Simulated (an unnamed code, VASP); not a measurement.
# Two plane-wave programs on Nb

Contents of INCAR:

```
PREC = Accurate
ENCUT = 520
EDIFF = 1E-6
ISMEAR = -1
SIGMA = 0.1
LREAL = F
LASPH = T
NELM = 100
ALGO = Normal
ISIF = 2
LWAVE = F
LCHARG = F
NBANDS = 12
```

Contents of KPOINTS:

```
regular mesh
0
Gamma
  15 15 15
```

POSCAR

```
Nb
1.0
    0.0000000000      2.1249745144      2.1249745144
    2.1249745144      0.0000000000      2.1249745144
    2.1249745144      2.1249745144      0.0000000000
Nb
1
Direct
    0.0000000000      0.0000000000      0.0000000000
```

Input for the unnamed code:

```yaml
crystal:
  lattice:
    - [0.0, 2.1249745144, 2.1249745144]
    - [2.1249745144, 0.0, 2.1249745144]
    - [2.1249745144, 2.1249745144, 0.0]
  atoms:
    - { symbol: Nb, position: [0.0, 0.0, 0.0] }
hamiltonian:
  xc: lda
  pseudopotentials:
    kind: paw
    paw:
      Nb: "pseudopotentials/Nb.paw"
basis:
  ecutwfc: 420
  fft_grid_basis: typed
kpoints:
  mp_grid: { grid: [15, 15, 15], shift: [0, 0, 0] }
magnetization:
  spin_polarized: false
scf:
  occupations: { method: fermi_dirac, width: 0.1 }
  lower_state_search: "off"
output:
  stress: true
```

Alike in both runs: task single point; functional LDA; k mesh 15 × 15 × 15; occupations fermi-dirac, width 0.1 eV; no spin polarisation.

|  | VASP | unnamed code |
| --- | --- | --- |
| version | VASP 6.6.1 | unnamed code |
| potentials or method | VASP PAW LDA potentials, release 64 (Nb_sv), cutoff 520 eV | plane waves (420 eV) with PAW, scalar-relativistic |
| valence electrons in the cell | 13 | 13 |

```tsv
	VASP	unnamed code	unnamed code less VASP
pressure (GPa)	-12.6	-12.4	+0.14
```

LDA's correlation is that of Perdew and Zunger in VASP and of Perdew and Wang (1992) in the unnamed code.

Time and hardware:

- unnamed code: 0.72 s of wall time on 2 threads of an Arm Neoverse V2.

Each time is that of a single run on a shared host, so it is rough. A run may also have computed things that aren't shown. The unnamed code was a development build. These times show the scale of the cost.
